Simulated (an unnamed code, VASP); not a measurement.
One calculation of PbF2, two programs

Contents of INCAR:

```
PREC = Accurate
ENCUT = 600
EDIFF = 1E-6
ISMEAR = 0
SIGMA = 0.1
LREAL = False
LASPH = True
NELM = 200
ALGO = Normal
ISIF = 2
LWAVE = False
LCHARG = False
ISPIN = 2
MAGMOM = 0.1 0 0
LORBIT = 11
GGA = PE
NBANDS = 25
GGA_COMPAT = False
```

Contents of KPOINTS:

```
Automatic mesh
0
Gamma
  4 4 4
```

The input POSCAR:

```
PbF2
1.0
    0.0000000000      2.9579484323      2.9579484323
    2.9579484323      0.0000000000      2.9579484323
    2.9579484323      2.9579484323      0.0000000000
Pb F
1 2
Direct
    0.0000000000      0.0000000000      0.0000000000
    0.7500000000      0.7500000000      0.7500000000
    0.2500000000      0.2500000000      0.2500000000
```

Input for the unnamed code:

```yaml
crystal:
  lattice:
    - [0.0, 2.9579484323, 2.9579484323]
    - [2.9579484323, 0.0, 2.9579484323]
    - [2.9579484323, 2.9579484323, 0.0]
  atoms:
    - { symbol: Pb, position: [0.0, 0.0, 0.0], spin: 0.1 }
    - { symbol: F, position: [0.75, 0.75, 0.75] }
    - { symbol: F, position: [0.25, 0.25, 0.25] }
basis:
  ecutwfc: 420
kpoints:
  mp_grid: { grid: [4, 4, 4] }
hamiltonian:
  xc: pbe
scf:
  occupations: { method: gaussian, width: 0.1 }
  lower_state_search: "off"
  max_iter: 80
  convergence: { dr2_threshold: "1e-9 eV" }
output:
  forces: true
  stress: true
  eigenvalues: true
  populations: true
magnetization:
  spin_polarized: true
```

Alike in both runs: task single point; functional PBE; k mesh 4 × 4 × 4; occupations gaussian, width 0.1 eV; collinear spin.

```csv
,VASP,unnamed code
version,VASP 6.6.1,unnamed code
potentials or method,"VASP PAW PBE potentials, release 64 (Pb_d, F)","scalar-relativistic, plane waves, PAW"
plane-wave cutoff (eV),600,420
valence electrons in the cell,28,28
```

```tsv
	VASP	unnamed code	unnamed code less VASP
gap on the k mesh at the Fermi level (eV)	4.42	4.42	+0.002
least direct gap on the mesh (eV)	4.56	4.56	+0.001
pressure (GPa)	2.9	3.2	+0.25
net moment per atom (μB)	0.00	0.00	0.000
```

The unnamed code's warnings: seeded moment not kept, stress scf threshold loose.

The k mesh is coarse, so the values compare programs but aren't converged. Spin-orbit coupling is off throughout.

How long it took:

|  | unnamed code | VASP |
| --- | --- | --- |
| wall time | 5.3 s | not given |
| run on | 1 thread | 1 core |
| processor | not recorded | Intel Xeon 8259CL |
| launch command | `dft run input.yaml --threads 1 --pin off --max-ram 1331MiB --backend cpu --events-out ev --progress --plain --runs-dir out` | `mpirun -np 1 vasp_std > vasp.out` |

Each time is that of a single run on a host shared with other jobs, which can slow it. A time includes anything else that the run computed. The unnamed code was a development build.
